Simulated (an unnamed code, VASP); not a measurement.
**Two plane-wave programs on BaTiO3**

```
Ba Ti O
1.0
     3.98410    0.00000    0.00000
     0.00000    2.83705    2.84580
     0.00000   -2.83705    2.84580
Ba Ti O
1 1 3
Direct
  0.00000 0.00000 0.00000
  0.50000 0.50790 0.50790
  0.00000 0.49210 0.49210
  0.50000 0.50251 0.99371
  0.50000 0.99371 0.50251
```

Alike in both runs: task electric field gradients; functional PBE; k mesh 7 × 7 × 7; occupations fermi-dirac, width 0.08 eV; no spin polarisation.

```csv
,VASP,unnamed code
version,VASP 6.6.1,unnamed code
potentials or method,"VASP PAW PBE potentials, release 64 (Ba_sv, Ti_sv, O)","PAW with the unnamed code's default frozen-core files, scalar-relativistic"
plane-wave cutoff (eV),520,420
valence electrons in the cell,40,40
```

|  | VASP | unnamed code | unnamed code less VASP |
| --- | --- | --- | --- |
| pressure (GPa) | 3.7 | 1.9 | -1.77 |
| traceless stress, the component that is largest in VASP (GPa) | -0.71 | -0.69 | +0.017 |
| rms of the force components (eV/Å) | 0.088 | 0.093 | +0.0052 |
| size of Vzz on the site where it differs most (V/Å²) | 24.2 | 25.2 | +0.94 |

Atom by atom the forces differ by 0.009 eV/Å (rms over components).

Spin-orbit coupling is off throughout.
